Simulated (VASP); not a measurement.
Li2ScS2: single point with PBE

The system is Li2ScS2.

```
Li Sc S
1.0
     1.84283    1.06396    6.93199
    -1.84283    1.06396    6.93199
     0.00000   -2.12791    6.93199
Li Sc S
2 1 2
Cartesian
  0.0000 0.0000 7.6701
  0.0000 0.0000 13.1258
  0.0000 0.0000 10.3980
  0.0000 0.0000 5.0989
  0.0000 0.0000 15.6971
```

The cell was generated, and may not be a known phase.

```json
{
 "Program": "VASP 6.6.1",
 "Task": "single point",
 "Functional": "PBE",
 "Potentials or basis": "VASP PAW PBE potentials, release 64 (Li_sv, Sc_sv, S)",
 "Cutoff": "520 eV",
 "k mesh": "5 × 5 × 5",
 "Occupations": "gaussian, width 0.2 eV",
 "Spin": "no spin polarisation",
 "Dipole correction": "no",
 "Further INCAR settings": "ALGO = Normal; EDIFF = 1e-06; NBANDS = 22"
}
```

```
Largest force          : 0.024 eV/Å
Band gap on the k mesh : zero (an odd number of electrons rules out a gap without spin polarisation)
```

Forces on the atoms (eV/Å):
```
Li   0.000  0.000  0.005
Li   0.000  0.000 -0.005
Sc   0.000  0.000  0.000
S    0.000  0.000  0.024
S    0.000  0.000 -0.024
```

Levels at points of the mesh, in eV from the Fermi level:
| k point | band 11 | band 12 | band 13 | band 14 | band 15 | band 16 | band 17 | band 18 | band 19 | band 20 |
| --- | --- | --- | --- | --- | --- | --- | --- | --- | --- | --- |
| (0.00, 0.00, 0.00) | -3.63 | -3.53 | -2.55 | -2.55 | -0.60 | 0.68 | 0.68 | 1.80 | 2.03 | 2.03 |

Wall time 2.2 min on 1 thread of Intel(R) Xeon(R) Platinum 8488C (Sapphire Rapids), on a shared host, peak memory 0.36 GiB.

Caveat: the k points lie up to 0.40 Å⁻¹ apart, too coarse for converged energies and pressures of a metal.
